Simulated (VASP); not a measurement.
Crystal: Dy3GaS2.

```
CELL_PARAMETERS angstrom
5.39598 0.00000 0.00000
-2.69799 4.67305 0.00000
0.00000 0.00000 5.64248
ATOMIC_POSITIONS crystal
Dy 0.50000 0.00000 0.50000
Dy 0.00000 0.50000 0.50000
Dy 0.50000 0.50000 0.50000
Ga 0.00000 0.00000 0.50000
S 0.00000 0.00000 0.82564
S 0.00000 0.00000 0.17436
```

The cell was generated, and may not be a known phase.

```yaml
Program: VASP 6.6.1
Task: relaxation of cell and atoms
Functional: PBE
Potentials_or_basis: VASP PAW PBE potentials, release 64 (Dy_3, Ga_d, S), 4f in core
Cutoff: 500 eV
k_mesh: 4 × 4 × 3
Occupations: gaussian, width 0.2 eV
Spin: no spin polarisation
```

At the start: pressure 39.1 GPa; volume 23.71 Å³/atom.

Q: Where does the relaxation end?

A: Over 10 steps the energy falls by 1428.9 meV/atom and the volume is 39.03 Å³/atom (+64.6 %); space group P6/mmm (No. 191, to 0.1 Å) before and after.

Step by step:
| step | energy change (eV) | largest force (eV/Å) | pressure (GPa) | volume (Å³) |
| --- | --- | --- | --- | --- |
| 1 | 0.0000 | 4.6746 | 39.14 | 142.28 |
| 2 | -7.3451 | 0.2697 | -2.87 | 294.05 |
| 3 | -8.2404 | 1.3741 | 2.13 | 222.76 |
| 4 | -8.2606 | 1.1328 | 0.52 | 235.25 |
| 5 | -8.2676 | 1.2184 | 1.00 | 231.15 |
| 6 | -8.4306 | 0.7685 | -0.37 | 240.21 |
| 7 | -8.4575 | 0.5685 | -0.94 | 246.99 |
| 8 | -8.5253 | 0.3986 | -0.42 | 240.82 |
| 9 | -8.5467 | 0.1629 | 0.25 | 235.12 |
| 10 | -8.5734 | 0.0394 | 0.27 | 234.18 |

Final structure:
```
Dy Ga S
1.0
     6.15289    0.00000    0.00000
    -3.07644    5.32856    0.00000
     0.00000    0.00000    7.14258
Dy Ga S
3 1 2
Cartesian
  0.0000 5.3286 3.5713
  4.6147 2.6643 3.5713
  1.5382 2.6643 3.5713
  3.0764 5.3286 3.5713
  0.0000 0.0000 5.8975
  0.0000 0.0000 1.2450
```

Caveat: the k points lie up to 0.29 Å⁻¹ apart in the final cell, too coarse for converged energies and pressures of a metal; the volume moved by over 15 % at a fixed basis, so the end points are rough; the run has no spin polarisation; the relaxation stopped at a loose force limit of 0.08 eV/Å, so its end isn't a converged minimum.

Run time: the PBE cell relaxation behind this (6 atoms in its input) needed 4.1 min (wall time) on one MPI rank of AMD EPYC 9R45 (Zen 5). Command: `mpirun -np 1 vasp_std > vasp.out`. The host was shared with other jobs, which can slow a run.
